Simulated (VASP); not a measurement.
# TaAs3 (P4_222) in VASP: single point with PBE

Aim: the single point of TaAs3 with PBE.

All numbers are computed with VASP 6.6.1; they aren't measurements. Logs are shortened: lines on timing, memory, paths and dates and some standing lists are left out, and cuts for length are marked.

### Step 1. The cell of the first run

The structure is tetragonal, space group P4_222 (No. 93). Conventional cell: a = 3.820 Å, b = 3.820 Å, c = 10.297 Å, α = 90.00°, β = 90.00°, γ = 90.00°. Within 3.6 Å of Ta (site symmetry 222) lie 8 As at 2.70 to 2.91 Å. Within 3.4 Å of As (site symmetry 2) lie 6 As at 2.55 to 2.91 Å and 2 Ta at 2.91 Å. As (site symmetry 222) has 4 Ta at 2.70 Å and 4 As at 2.91 Å within 3.6 Å.

The cell was generated, and may not be a known phase.

### Step 2. Single point, PBE

File INCAR:

```
PREC     = Accurate       # precision mode
ENCUT    = 500            # plane-wave cutoff, eV
EDIFF    = 1E-6           # SCF threshold, eV
ISMEAR   = 0              # smearing method
SIGMA    = 0.2            # smearing width, eV
LREAL    = F              # projectors in reciprocal space
LASPH    = T              # aspherical terms in the spheres
NELM     = 120            # most SCF steps
ALGO     = Normal         # electronic algorithm
ISIF     = 2              # what is computed and relaxed
LWAVE    = F              # write WAVECAR
LCHARG   = F              # write CHGCAR
GGA      = PE             # functional
NBANDS   = 36             # bands
GGA_COMPAT= F
```

File KPOINTS:

```
regular mesh
0
Gamma
  3 3 2
```

File POSCAR:

```
TaAs3
1.0
    3.8202578972      0.0000000000      0.0000000000
    0.0000000000      3.8202578972      0.0000000000
    0.0000000000      0.0000000000     10.2969203734
Ta As
2 6
Direct
    0.0000000000      0.5000000000      0.0000000000
    0.5000000000      0.0000000000      0.5000000000
    0.2642371424      0.2642371424      0.7500000000
    0.7357628576      0.7357628576      0.7500000000
    0.7357628576      0.2642371424      0.2500000000
    0.2642371424      0.7357628576      0.2500000000
    0.0000000000      0.5000000000      0.5000000000
    0.5000000000      0.0000000000      0.0000000000
```

Potentials or basis: VASP PAW PBE potentials, release 64 (Ta_pv, As).

The run is started by

```console
cat potpaw_PBE.64/Ta_pv/POTCAR potpaw_PBE.64/As/POTCAR > POTCAR
mpirun -np 1 vasp_std > vasp.out
```

OUTCAR:

```text
PREC = Accurate
   ENCUT = 500
   EDIFF = 1E-6
   ISMEAR = 0
   LREAL = F
   LASPH = T
   NELM = 120
   ISIF = 2
   GGA = PE

 ion  position               nearest neighbor table
   1  0.000  0.500  0.000-   8 2.70   8 2.70   8 2.70   8 2.70   3 2.91   4 2.91   5 2.91   6 2.91

   2  0.500  0.000  0.500-   7 2.70   7 2.70   7 2.70   7 2.70   3 2.91   4 2.91   5 2.91   6 2.91

   3  0.264  0.264  0.750-   4 2.55   4 2.71   4 2.71   4 2.86   8 2.91   2 2.91   1 2.91   7 2.91
[... 7 lines left out ...]
   7  0.000  0.500  0.500-   2 2.70   2 2.70   2 2.70   2 2.70   6 2.91   3 2.91   4 2.91   5 2.91

   8  0.500  0.000  0.000-   1 2.70   1 2.70   1 2.70   1 2.70   6 2.91   3 2.91   4 2.91   5 2.91

  LATTYP: Found a simple tetragonal cell.
 ALAT       =     3.8202578972
 C/A-ratio  =     2.6953469243

  Lattice vectors:

 A1 = (   3.8202578972,   0.0000000000,   0.0000000000)
 A2 = (   0.0000000000,   3.8202578972,   0.0000000000)
 A3 = (   0.0000000000,   0.0000000000,  10.2969203734)

Analysis of symmetry for initial positions (statically):
=====================================================================
 Subroutine PRICEL returns:
 Original cell was already a primitive cell.

 Routine SETGRP: Setting up the symmetry group for a
 simple tetragonal supercell.

 Subroutine GETGRP returns: Found  8 space group operations
 (whereof  4 operations were pure point group operations)
 out of a pool of 16 trial point group operations.

The static configuration has the point symmetry D_2 .
 The point group associated with its full space group is D_4 .

Analysis of symmetry for dynamics (positions and initial velocities):
=====================================================================
 Subroutine PRICEL returns:
 Original cell was already a primitive cell.

 Routine SETGRP: Setting up the symmetry group for a
 simple tetragonal supercell.

 Subroutine GETGRP returns: Found  8 space group operations
 (whereof  4 operations were pure point group operations)
 out of a pool of 16 trial point group operations.

The dynamic configuration has the point symmetry D_2 .
 The point group associated with its full space group is D_4 .

 Subroutine INISYM returns: Found  8 space group operations
 (whereof  4 operations are pure point group operations),
 and found     1 'primitive' translations

----------------------------------------------------------------------------------------

[... 90 lines left out ...]
   NFREE  =      0    steps in history (QN), initial steepest desc. (CG)
   ISIF   =      2    stress and relaxation
   ISYM   =      2    0-nonsym 1-usesym 2-fastsym
   POTIM  = 0.5000    time-step for ionic-motion
   TEBEG  =    0.0;   TEEND  =   0.0 temperature during run
   PSTRESS=    0.0 pullay stress
   NELECT =      52.0000    total number of electrons
   NUPDOWN=      -1.0000    fix difference up-down
   EMIN   =  10.00;   EMAX   =-10.00  energy-range for DOS
   EFERMI =   0.00;   METHOD = LEGACY
   ISMEAR =     0;   SIGMA  =   0.20  broadening in eV -4-tet -1-fermi 0-gaus
   EFERMI_NEDOS =   21; number of points for ismear=-14 and -15
   IALGO  =     38    algorithm
   IMIX   =      4    mixing-type and parameters
     AMIX     =   0.40;   BMIX     =  1.00
     AMIX_MAG =   1.60;   BMIX_MAG =  1.00
  volume/ion in A,a.u.               =      18.78       126.76
  Fermi-wavevector in a.u.,A,eV,Ry     =   1.149331  2.171920 17.972769  1.320961
  Thomas-Fermi vector in A             =   2.286001
   LORBIT       =      0    0 simple, 1 ext, 2 COOP (PROOUT), +10 PAW based schemes
   GGA     = PE    functional components
   LHFCALC =     F    Hartree Fock is set to
   AEXX    =    0.0000 exact exchange contribution
   IVDW    =     0    specifies the selected vdW correction
   LEPSILON=     F    determine dielectric tensor
   LRPA    =     F    only Hartree local field effects (RPA)
 non-spin polarized calculation
 Gauss-broadening in eV      SIGMA  =   0.20
  energy-cutoff  :      500.00
  volume of cell :      150.28
 maximum number of plane-waves:      3838
 NGX is ok and might be reduce to    28

 number of electron      52.0000015 magnetization

 Free energy of the ion-electron system (eV)
  ---------------------------------------------------
  ext. energy  EPLUGINS =         0.00000000
  ---------------------------------------------------
  free energy    TOTEN  =       -49.53220636 eV

  energy without entropy =      -49.34784088  energy(sigma->0) =      -49.44002362

 E-fermi :   6.7704     XC(G=0): -11.1452

 val. band max:        6.7676909030   @ k =   0.3333   0.0000   0.0000
 cond. band min:       6.8261911528   @ k =   0.3333   0.0000   0.0000
 fundamental gap:      0.0585002498
 Fermi energy:         6.7704367196

 k-point     1 :       0.0000    0.0000    0.0000
  band No.  band energies     occupation
      1     -28.6599      2.00000
      2     -28.6599      2.00000
      3     -28.6082      2.00000
      4     -28.6082      2.00000
      5     -28.5876      2.00000
      6     -28.5870      2.00000
[... 223 lines left out ...]
     35      10.1036      0.00000
     36      10.4773      0.00000

------------------------ aborting loop because EDIFF is reached ----------------------------------------

  FORCE on cell =-STRESS in cart. coord.  units (eV):
  Direction    XX          YY          ZZ          XY          YZ          ZX
  --------------------------------------------------------------------------------------
  -------------------------------------------------------------------------------------
  Total        0.0850430      0.0850430      0.3022856      0.0000000      0.0000000      0.0000000
  in kB        0.9066847      0.9066847      3.2228142      0.0000000      0.0000000      0.0000000
  external PRESSURE =       1.6787279 kB  Pullay stress =       0.0000000 kB

 VOLUME and BASIS-vectors are now :
 -----------------------------------------------------------------------------
  energy-cutoff  :      500.00
  volume of cell :      150.28
      direct lattice vectors                 reciprocal lattice vectors
     3.820257897  0.000000000  0.000000000     0.261762433  0.000000000  0.000000000
     0.000000000  3.820257897  0.000000000     0.000000000  0.261762433  0.000000000
     0.000000000  0.000000000 10.296920373     0.000000000  0.000000000  0.097116416

 POSITION                                       TOTAL-FORCE (eV/Angst)
 -----------------------------------------------------------------------------------
      0.00000      1.91013      0.00000         0.000000      0.000000      0.000000
      1.91013      0.00000      5.14846         0.000000      0.000000      0.000000
      1.00945      1.00945      7.72269         0.007901      0.007901      0.000000
      2.81080      2.81080      7.72269        -0.007901     -0.007901      0.000000
      2.81080      1.00945      2.57423        -0.007901      0.007901     -0.000000
      1.00945      2.81080      2.57423         0.007901     -0.007901     -0.000000
      0.00000      1.91013      5.14846         0.000000      0.000000      0.000000
      1.91013      0.00000      0.00000         0.000000      0.000000      0.000000
 -----------------------------------------------------------------------------------
    total drift:                               -0.000000      0.000000      0.000000

  FREE ENERGIE OF THE ION-ELECTRON SYSTEM (eV)
  ---------------------------------------------------
  free  energy   TOTEN  =       -49.5322063566 eV

  energy  without entropy=      -49.3478408756  energy(sigma->0) =      -49.44002362
```

OSZICAR:

```text
N       E                     dE             d eps       ncg     rms          rms(c)
DAV:   1     0.322378181545E+03    0.32238E+03   -0.24049E+04   448   0.127E+03
DAV:   2    -0.306372179447E+02   -0.35302E+03   -0.33999E+03   516   0.294E+02
DAV:   3    -0.514398174152E+02   -0.20803E+02   -0.20286E+02   580   0.613E+01
DAV:   4    -0.519557361965E+02   -0.51592E+00   -0.50783E+00   544   0.902E+00
DAV:   5    -0.519650832096E+02   -0.93470E-02   -0.93198E-02   540   0.111E+00    0.164E+01
DAV:   6    -0.502004729753E+02    0.17646E+01   -0.21430E+01   532   0.143E+01    0.677E+00
DAV:   7    -0.496576539062E+02    0.54282E+00   -0.51925E+00   552   0.737E+00    0.492E+00
DAV:   8    -0.495323509245E+02    0.12530E+00   -0.70268E-01   516   0.332E+00    0.698E-01
DAV:   9    -0.495321806311E+02    0.17029E-03   -0.21811E-02   524   0.641E-01    0.218E-01
DAV:  10    -0.495321769350E+02    0.36961E-05   -0.27900E-03   524   0.238E-01    0.106E-01
DAV:  11    -0.495321995947E+02   -0.22660E-04   -0.20854E-04   532   0.689E-02    0.402E-02
DAV:  12    -0.495322091219E+02   -0.95271E-05   -0.35339E-05   500   0.272E-02    0.119E-02
DAV:  13    -0.495322074763E+02    0.16456E-05   -0.37794E-06   472   0.986E-03    0.543E-03
DAV:  14    -0.495322061543E+02    0.13220E-05   -0.11448E-06   288   0.541E-03    0.137E-03
DAV:  15    -0.495322063566E+02   -0.20234E-06   -0.17170E-07   288   0.217E-03
   1 F= -.49532206E+02 E0= -.49440024E+02  d E =-.184365E+00
```

stdout:

```text
POSCAR found type information on POSCAR TaAs
 POSCAR found :  2 types and       8 ions
 scaLAPACK will be used
 LDA part: xc-table for (Slater+PW92), standard interpolation
 POSCAR, INCAR and KPOINTS ok, starting setup
 FFT: planning ... GRIDC
 FFT: planning ... GRID_SOFT
 FFT: planning ... GRID
 WAVECAR not read
 entering main loop
```

Run time: 45 s. Hardware: 1 thread of Intel Xeon 8481C, shared host; peak memory 0.25 GiB.

What came out:

- Free energy: -49.5322 eV
- Pressure: 0.2 GPa
- Largest force: 0.011 eV/Å
- Band gap on the k mesh: zero (bands 26 and 27 overlap by 0.92 eV)

Forces in eV/Å, atoms in the order of the input:
```
Ta   0.000  0.000  0.000
Ta   0.000  0.000  0.000
As   0.008  0.008  0.000
As  -0.008 -0.008  0.000
As  -0.008  0.008  0.000
As   0.008 -0.008  0.000
As   0.000  0.000  0.000
As   0.000  0.000  0.000
```

Levels at points of the mesh, in eV from the Fermi level:
```csv
k point,band 22,band 23,band 24,band 25,band 26,band 27,band 28,band 29,band 30,band 31
"(0.00, 0.00, 0.00)",-1.47,-1.30,-1.27,-1.27,-0.59,-0.59,-0.15,-0.13,0.46,0.50
"(0.00, 0.00, 0.50)",-1.77,-1.06,-1.05,-1.01,-0.86,-0.15,-0.15,0.66,0.71,0.81
```

Caveat: the k points lie up to 0.55 Å⁻¹ apart, too coarse for converged energies and pressures of a metal; spin-orbit coupling is left out, which moves the levels of the heavy elements.

The gap in the log of VASP goes by the Fermi energy; the results here count the filled bands.